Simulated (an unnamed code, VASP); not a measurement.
## Mg5ZnO6 in VASP and in the unnamed code

```
Mg Zn O
1.0
     3.01879    0.00000    0.00000
    -1.50940    2.61435    0.00000
     0.00000    0.00000   14.76733
Mg Zn O
5 1 6
Direct
  0.33333 0.66667 0.83230
  0.66667 0.33333 0.16770
  0.33333 0.66667 0.33390
  0.00000 0.00000 0.50000
  0.66667 0.33333 0.66610
  0.00000 0.00000 0.00000
  0.66667 0.33333 0.91340
  0.33333 0.66667 0.08660
  0.00000 0.00000 0.25086
  0.66667 0.33333 0.41695
  0.33333 0.66667 0.58305
  0.00000 0.00000 0.74914
```

Alike in both runs: functional PBE; k mesh 6 × 6 × 1; occupations gaussian, width 0.1 eV; no spin polarisation.

The unnamed code relaxed the structure, and its values are those at the end. VASP's run is a single point on that final structure, the one shown.

```csv
,VASP,unnamed code
version,VASP 6.6.1,unnamed code
potentials or method,"VASP PAW PBE potentials, release 64 (Mg, Zn, O)","scalar-relativistic, plane waves, PAW"
plane-wave cutoff (eV),520,420
valence electrons in the cell,58,98
```

The unnamed code gave:

```
gap on the k mesh at the Fermi level (eV) : 3.30
least direct gap on the mesh (eV)         : 3.30
pressure (GPa)                            : 0.0
rms of the force components (eV/Å)        : 0.000
```

Question: What did VASP give for the same quantities?

Answer: gap on the k mesh at the Fermi level (eV): 3.28; least direct gap on the mesh (eV): 3.28; pressure (GPa): -0.5; rms of the force components (eV/Å): 0.017.

VASP's potentials hold 58 valence electrons a cell and the unnamed code's 98, so a difference there can come from the potentials and not from the codes.

The k mesh is coarse, so the values compare programs but aren't converged.

How long it took:

- unnamed code: 64 s of wall time on 1 thread of an Intel Xeon at 2.5 GHz (Skylake/Cascade Lake), started by `dft run input.yaml --threads 1 --pin off --max-ram 2560MiB --backend cpu --events-out ev --progress --plain --runs-dir out`.

Each time is that of a single run on a host shared with other jobs, which can slow it. The unnamed code's time covers its whole relaxation, of 8 steps. The unnamed code was a development build.
